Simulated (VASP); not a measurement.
# FeCo (Pm-3m) in VASP: a series of runs

FeCo is run at these levels: PBE; tasks: single point.

All numbers are computed with VASP 6.6.1; they aren't measurements. Logs are shortened: lines on timing, memory, paths and dates and some standing lists are left out, and cuts for length are marked.

### 1 The cell of the first run

Symmetry: Pm-3m, No. 221, cubic system. Conventional cell: a = 2.857 Å, b = 2.857 Å, c = 2.857 Å, α = 90.00°, β = 90.00°, γ = 90.00°. Fe (site symmetry m-3m) has 8 Co at 2.47 Å and 6 Fe at 2.86 Å within 3.3 Å. Co (site symmetry m-3m) has 8 Fe at 2.47 Å and 6 Co at 2.86 Å within 3.3 Å.

### 2 Single point, PBE, collinear spin, ferromagnetic start

INCAR reads:

```
SYSTEM = FeCo
ALGO     = Normal         ! electronic algorithm
EDIFF    = 1E-6           ! SCF threshold, eV
ENCUT    = 600            ! plane-wave cutoff, eV
GGA      = PE             ! functional
GGA_COMPAT= .False.      
ISIF     = 2              ! what is computed and relaxed
ISMEAR   = 0              ! smearing method
ISPIN    = 2              ! spin polarisation
LASPH    = .True.         ! aspherical terms in the spheres
LCHARG   = .False.        ! write CHGCAR
LMAXMIX  = 4              ! l up to which the mixer works
LORBIT   = 11             ! projections on sites
LREAL    = .False.        ! projectors in reciprocal space
LWAVE    = .False.        ! write WAVECAR
MAGMOM   = -4 -3          ! initial moments
NBANDS   = 20             ! bands
NELM     = 200            ! most SCF steps
PREC     = Accurate       ! precision mode
SIGMA    = 0.1            ! smearing width, eV
```

KPOINTS reads:

```
k-points
0
Gamma
  6 6 6
  0 0 0
```

POSCAR reads:

```
FeCo
1.0
    2.8570001100      0.0000000000      0.0000000000
    0.0000000000      2.8570001100      0.0000000000
    0.0000000000      0.0000000000      2.8570001100
Fe Co
1 1
Direct
    0.5000000000      0.5000000000      0.5000000000
    0.0000000000      0.0000000000      0.0000000000
```

Potentials or basis: VASP PAW PBE potentials, release 64 (Fe, Co).

Command:

```console
> cat potpaw_PBE.64/Fe/POTCAR potpaw_PBE.64/Co/POTCAR > POTCAR
> mpirun -np 1 vasp_std > vasp.out
```

OUTCAR:

```text
SYSTEM = FeCo
   EDIFF = 1E-6
   ENCUT = 600
   GGA = PE
   ISIF = 2
   ISMEAR = 0
   ISPIN = 2
   LASPH = .True.
   LORBIT = 11
   LREAL = .False.
   NELM = 200
   PREC = Accurate

 ion  position               nearest neighbor table
   1  0.500  0.500  0.500-   2 2.47   2 2.47   2 2.47   2 2.47   2 2.47   2 2.47   2 2.47   2 2.47

   2  0.000  0.000  0.000-   1 2.47   1 2.47   1 2.47   1 2.47   1 2.47   1 2.47   1 2.47   1 2.47

  LATTYP: Found a simple cubic cell.
 ALAT       =     2.8570001100

  Lattice vectors:

 A1 = (   2.8570001100,   0.0000000000,   0.0000000000)
 A2 = (   0.0000000000,   2.8570001100,   0.0000000000)
 A3 = (   0.0000000000,   0.0000000000,   2.8570001100)

Analysis of symmetry for initial positions (statically):
=====================================================================
 Subroutine PRICEL returns:
 Original cell was already a primitive cell.

 Routine SETGRP: Setting up the symmetry group for a
 simple cubic supercell.

 Subroutine GETGRP returns: Found 48 space group operations
 (whereof 48 operations were pure point group operations)
 out of a pool of 48 trial point group operations.

The static configuration has the point symmetry O_h .

Analysis of symmetry for dynamics (positions and initial velocities):
=====================================================================
 Subroutine PRICEL returns:
 Original cell was already a primitive cell.

 Routine SETGRP: Setting up the symmetry group for a
 simple cubic supercell.

 Subroutine GETGRP returns: Found 48 space group operations
 (whereof 48 operations were pure point group operations)
 out of a pool of 48 trial point group operations.

The dynamic configuration has the point symmetry O_h .

Analysis of structural, dynamic, and magnetic symmetry:
=====================================================================
 Subroutine PRICEL returns:
 Original cell was already a primitive cell.

 Routine SETGRP: Setting up the symmetry group for a
 simple cubic supercell.

 Subroutine GETGRP returns: Found 48 space group operations
 (whereof 48 operations were pure point group operations)
 out of a pool of 48 trial point group operations.

The overall configuration has the point symmetry O_h .

 Subroutine INISYM returns: Found 48 space group operations
 (whereof 48 operations are pure point group operations),
 and found     1 'primitive' translations

----------------------------------------------------------------------------------------

                                     Primitive cell

  volume of cell :      23.3201

  direct lattice vectors                    reciprocal lattice vectors
     2.857000110  0.000000000  0.000000000     0.350017487  0.000000000  0.000000000
     0.000000000  2.857000110  0.000000000     0.000000000  0.350017487  0.000000000
     0.000000000  0.000000000  2.857000110     0.000000000  0.000000000  0.350017487

  length of vectors
     2.857000110  2.857000110  2.857000110     0.350017487  0.350017487  0.350017487

  position of ions in fractional coordinates (direct lattice)
     0.500000000  0.500000000  0.500000000
     0.000000000  0.000000000  0.000000000

  ion indices of the primitive-cell ions
   primitive index   ion index
                 1           1
                 2           2

----------------------------------------------------------------------------------------

 KPOINTS: k-points

Automatic generation of k-mesh.
 Grid dimensions read from file:
 generate k-points for:    6    6    6

 Generating k-lattice:

  Cartesian coordinates                     Fractional coordinates (reciprocal lattice)
     0.058336248  0.000000000  0.000000000     0.166666667  0.000000000  0.000000000
     0.000000000  0.058336248  0.000000000     0.000000000  0.166666667  0.000000000
     0.000000000  0.000000000  0.058336248     0.000000000  0.000000000  0.166666667

  Length of vectors
     0.058336248  0.058336248  0.058336248

  Shift w.r.t. Gamma in fractional coordinates (k-lattice)
     0.000000000  0.000000000  0.000000000

 Subroutine IBZKPT returns following result:
 ===========================================

 Found     20 irreducible k-points:

 Following reciprocal coordinates:
            Coordinates               Weight
  0.000000  0.000000  0.000000      1.000000
  0.166667  0.000000  0.000000      6.000000
  0.333333  0.000000  0.000000      6.000000
  0.500000  0.000000  0.000000      3.000000
  0.166667  0.166667  0.000000     12.000000
  0.333333  0.166667  0.000000     24.000000
[... 12 lines left out ...]
  0.500000  0.500000  0.333333      6.000000
  0.500000  0.500000  0.500000      1.000000
   k-points           NKPTS =     20   k-points in BZ     NKDIM =     20   number of bands    NBANDS=     20
   number of dos      NEDOS =    301   number of ions     NIONS =      2
   total plane-waves  NPLWV =  13824
   dimension x,y,z NGX =    24 NGY =   24 NGZ =   24
   dimension x,y,z NGXF=    48 NGYF=   48 NGZF=   48
   ions per type =               1   1
   NGX,Y,Z   is equivalent  to a cutoff of  13.97, 13.97, 13.97 a.u.
   NGXF,Y,Z  is equivalent  to a cutoff of  27.93, 27.93, 27.93 a.u.
 SYSTEM =  FeCo
   PREC   = accura    normal or accurate (medium, high low for compatibility)
   ISTART =      0    job   : 0-new  1-cont  2-samecut
   ICHARG =      2    charge: 1-file 2-atom 10-const
   ISPIN  =      2    spin polarized calculation?
   LNONCOLLINEAR =      F non collinear calculations
   LSORBIT =      F    spin-orbit coupling
   LASPH  =      T    aspherical Exc in radial PAW
   ENCUT  =  600.0 eV  44.10 Ry    6.64 a.u.   5.71  5.71  5.71*2*pi/ulx,y,z
   NELM   =    200;   NELMIN=  2; NELMDL= -5     # of ELM steps
   EDIFF  = 0.1E-05   stopping-criterion for ELM
   LREAL  =      F    real-space projection
   EDIFFG = 0.1E-04   stopping-criterion for IOM
   NSW    =      0    number of steps for IOM
   IBRION =     -1    ionic relax: 0-MD 1-quasi-New 2-CG
   NFREE  =      0    steps in history (QN), initial steepest desc. (CG)
   ISIF   =      2    stress and relaxation
   ISYM   =      2    0-nonsym 1-usesym 2-fastsym
   POTIM  = 0.5000    time-step for ionic-motion
   TEBEG  =    0.0;   TEEND  =   0.0 temperature during run
   PSTRESS=    0.0 pullay stress
   NELECT =      17.0000    total number of electrons
   NUPDOWN=      -1.0000    fix difference up-down
   EMIN   =  10.00;   EMAX   =-10.00  energy-range for DOS
   EFERMI =   0.00;   METHOD = LEGACY
   ISMEAR =     0;   SIGMA  =   0.10  broadening in eV -4-tet -1-fermi 0-gaus
   EFERMI_NEDOS =   21; number of points for ismear=-14 and -15
   IALGO  =     38    algorithm
   IMIX   =      4    mixing-type and parameters
     AMIX     =   0.40;   BMIX     =  1.00
     AMIX_MAG =   1.60;   BMIX_MAG =  1.00
  volume/ion in A,a.u.               =      11.66        78.69
  Fermi-wavevector in a.u.,A,eV,Ry     =   1.473378  2.784281 29.536113  2.170843
  Thomas-Fermi vector in A             =   2.588278
   LORBIT       =     11    0 simple, 1 ext, 2 COOP (PROOUT), +10 PAW based schemes
   GGA     = PE    functional components
   LHFCALC =     F    Hartree Fock is set to
   AEXX    =    0.0000 exact exchange contribution
   IVDW    =     0    specifies the selected vdW correction
   LEPSILON=     F    determine dielectric tensor
   LRPA    =     F    only Hartree local field effects (RPA)
 spin polarized calculation
 Gauss-broadening in eV      SIGMA  =   0.10
  energy-cutoff  :      600.00
  volume of cell :       23.32
 maximum number of plane-waves:       804
 NGX is ok and might be reduce to    24

 number of electron      16.9999996 magnetization      -4.7185348

 Free energy of the ion-electron system (eV)
  ---------------------------------------------------
  ext. energy  EPLUGINS =         0.00000000
  ---------------------------------------------------
  free energy    TOTEN  =       -15.38786064 eV

  energy without entropy =      -15.38133960  energy(sigma->0) =      -15.38460012

 E-fermi :   7.8737     XC(G=0): -12.9777

 val. band max:        7.8441968966   @ k =   0.5000   0.1667   0.1667
 cond. band min:       7.9134499110   @ k =   0.3333   0.1667   0.0000
 fundamental gap:      0.0692530144
 Fermi energy:         7.8737444230

 spin component 1

 k-point     1 :       0.0000    0.0000    0.0000
  band No.  band energies     occupation
      1      -0.8174      1.00000
      2       4.5308      1.00000
      3       4.5309      1.00000
      4       6.7895      1.00000
      5       6.7895      1.00000
      6       6.7895      1.00000
[... 12 lines left out ...]
     19      32.0884      0.00000
     20      32.0884      0.00000

 k-point     2 :       0.1667    0.0000    0.0000
  band No.  band energies     occupation
      1      -0.2627      1.00000
      2       4.6761      1.00000
      3       4.7943      1.00000
      4       6.7652      1.00000
      5       6.7652      1.00000
      6       6.9300      1.00000
[... 12 lines left out ...]
     19      31.3859      0.00000
     20      31.3859      0.00000
[... 372 lines left out ...]
      2       5.2013      1.00000
      3       5.4298      1.00000
      4       5.4298      1.00000
      5       6.1038      1.00000
      6       6.1038      1.00000
[... 12 lines left out ...]
     19      39.3843      0.00000
     20      39.3843      0.00000

 k-point    20 :       0.5000    0.5000    0.5000
  band No.  band energies     occupation
      1       5.3685      1.00000
      2       5.3685      1.00000
      3       5.3685      1.00000
      4       5.7577      1.00000
      5       5.7578      1.00000
      6       5.7578      1.00000
[... 12 lines left out ...]
     19      45.6976      0.00000
     20      45.6996      0.00000
 Fermi energy:         7.8737444230

 spin component 2

 k-point     1 :       0.0000    0.0000    0.0000
  band No.  band energies     occupation
      1      -1.0409      1.00000
      2       2.5467      1.00000
      3       2.5467      1.00000
      4       4.7954      1.00000
      5       4.7954      1.00000
      6       4.7954      1.00000
[... 12 lines left out ...]
     19      32.2518      0.00000
     20      32.2518      0.00000

 k-point     2 :       0.1667    0.0000    0.0000
  band No.  band energies     occupation
      1      -0.4899      1.00000
      2       2.7569      1.00000
      3       2.7649      1.00000
      4       4.7979      1.00000
      5       4.7979      1.00000
      6       4.9337      1.00000
[... 12 lines left out ...]
     19      31.2098      0.00000
     20      31.2098      0.00000
[... 373 lines left out ...]
      3       3.7610      1.00000
      4       3.7610      1.00000
      5       4.6559      1.00000
      6       4.6559      1.00000
[... 12 lines left out ...]
     19      39.3456      0.00000
     20      39.3456      0.00000

 k-point    20 :       0.5000    0.5000    0.5000
  band No.  band energies     occupation
      1       3.8268      1.00000
      2       3.8268      1.00000
      3       3.8268      1.00000
      4       4.1757      1.00000
      5       4.1757      1.00000
      6       4.1757      1.00000
[... 12 lines left out ...]
     19      43.7738      0.00000
     20      45.8722      0.00000

------------------------ aborting loop because EDIFF is reached ----------------------------------------

  FORCE on cell =-STRESS in cart. coord.  units (eV):
  Direction    XX          YY          ZZ          XY          YZ          ZX
  --------------------------------------------------------------------------------------
  -------------------------------------------------------------------------------------
  Total       -0.2317337     -0.2317337     -0.2317337     -0.0000000      0.0000000      0.0000000
  in kB      -15.9209518    -15.9209518    -15.9209518     -0.0000000      0.0000000      0.0000000
  external PRESSURE =     -15.9209518 kB  Pullay stress =       0.0000000 kB

 VOLUME and BASIS-vectors are now :
 -----------------------------------------------------------------------------
  energy-cutoff  :      600.00
  volume of cell :       23.32
      direct lattice vectors                 reciprocal lattice vectors
     2.857000110  0.000000000  0.000000000     0.350017487  0.000000000  0.000000000
     0.000000000  2.857000110  0.000000000     0.000000000  0.350017487  0.000000000
     0.000000000  0.000000000  2.857000110     0.000000000  0.000000000  0.350017487

 POSITION                                       TOTAL-FORCE (eV/Angst)
 -----------------------------------------------------------------------------------
      1.42850      1.42850      1.42850         0.000000      0.000000      0.000000
      0.00000      0.00000      0.00000         0.000000      0.000000      0.000000
 -----------------------------------------------------------------------------------
    total drift:                                0.000000      0.000000     -0.000000

  FREE ENERGIE OF THE ION-ELECTRON SYSTEM (eV)
  ---------------------------------------------------
  free  energy   TOTEN  =       -15.3878606408 eV

  energy  without entropy=      -15.3813396036  energy(sigma->0) =      -15.38460012

 total charge

# of ion       s       p       d       tot
------------------------------------------
    1        0.471   0.526   6.124   7.120
    2        0.482   0.506   7.224   8.211
--------------------------------------------------
tot          0.952   1.032  13.347  15.332

 magnetization (x)

# of ion       s       p       d       tot
------------------------------------------
    1       -0.005   0.021  -2.894  -2.878
    2        0.006   0.033  -1.875  -1.836
--------------------------------------------------
tot          0.001   0.054  -4.769  -4.714
```

It took 17 s on 1 thread of Intel Xeon Platinum 8259CL at 2.50GHz (Skylake/Cascade Lake), shared host; peak memory 0.15 GiB.

What came out:

* Free energy: -15.3879 eV
* Pressure: -1.6 GPa
* Net moment: -4.72 μB per cell
* Site moments: Fe -2.88; Co -1.84 μB
* Valence electrons inside the program's atomic spheres: Fe 7.12; Co 8.21

Caveat: the k points lie up to 0.37 Å⁻¹ apart.

### 3 Single point, PBE, collinear spin, ferromagnetic start

This run uses another cell than the first one, of 11.51 Å³/atom.

INCAR reads:

```
PREC = Accurate ; ENCUT = 600
EDIFF = 1E-6 ; ISMEAR = 0
SIGMA = 0.1 ; LREAL = False
LASPH = True ; NELM = 200
ALGO = Normal ; ISIF = 2
LWAVE = False ; LCHARG = False
ISPIN = 2 ; MAGMOM = -3.19 -2.09
LORBIT = 11 ; LMAXMIX = 4
GGA = PE ; NBANDS = 20
GGA_COMPAT = False
```

KPOINTS reads:

```
Automatic mesh
0
Gamma
  20 20 20
```

POSCAR reads:

```
FeCo
1.0
    2.8447488503      0.0000000000      0.0000000000
    0.0000000000      2.8447488503      0.0000000000
    0.0000000000      0.0000000000      2.8447488503
Fe Co
1 1
Direct
    0.5000000000      0.5000000000      0.5000000000
    0.0000000000      0.0000000000      0.0000000000
```

Potentials or basis: VASP PAW PBE potentials, release 64 (Fe, Co).

Command:

```console
> cat potpaw_PBE.64/Fe/POTCAR potpaw_PBE.64/Co/POTCAR > POTCAR
> mpirun -np 1 vasp_std > vasp.out
```

Wall time 2.9 min (1 thread of Intel Xeon Platinum 8259CL at 2.50GHz (Skylake/Cascade Lake), shared host); peak memory 0.36 GiB.

The run converged. Its results:

```
Free energy                                           : -15.4057 eV
Pressure                                              : -0.5 GPa
Net moment                                            : -4.51 μB per cell
Site moments                                          : Fe -2.77; Co -1.76 μB
Valence electrons inside the program's atomic spheres : Fe 7.15; Co 8.23
```

Levels at points of the mesh, in eV from the Fermi level:
Spin up:
| k point | band 4 | band 5 | band 6 | band 7 | band 8 | band 9 |
| --- | --- | --- | --- | --- | --- | --- |
| (0.00, 0.00, 0.00) | -1.20 | -1.20 | -1.20 | 0.78 | 0.78 | 1.48 |
| (0.50, 0.00, 0.00) | -1.17 | -1.16 | -1.16 | -0.41 | -0.32 | -0.32 |
| (0.50, 0.50, 0.00) | -2.32 | -0.08 | -0.08 | 0.49 | 0.57 | 0.76 |
| (0.50, 0.50, 0.50) | -2.25 | -2.25 | -2.25 | 0.60 | 0.60 | 1.49 |
Spin down:
| k point | band 9 | band 10 | band 11 | band 12 | band 13 | band 14 |
| --- | --- | --- | --- | --- | --- | --- |
| (0.00, 0.00, 0.00) | -0.93 | -0.93 | -0.93 | 9.08 | 9.08 | 9.08 |
| (0.50, 0.00, 0.00) | -2.10 | -1.98 | -0.92 | -0.64 | 15.94 | 15.94 |
| (0.50, 0.50, 0.00) | -0.68 | -0.68 | -0.16 | -0.16 | 6.05 | 6.24 |
| (0.50, 0.50, 0.50) | -1.74 | -1.74 | 7.60 | 7.60 | 7.60 | 7.68 |
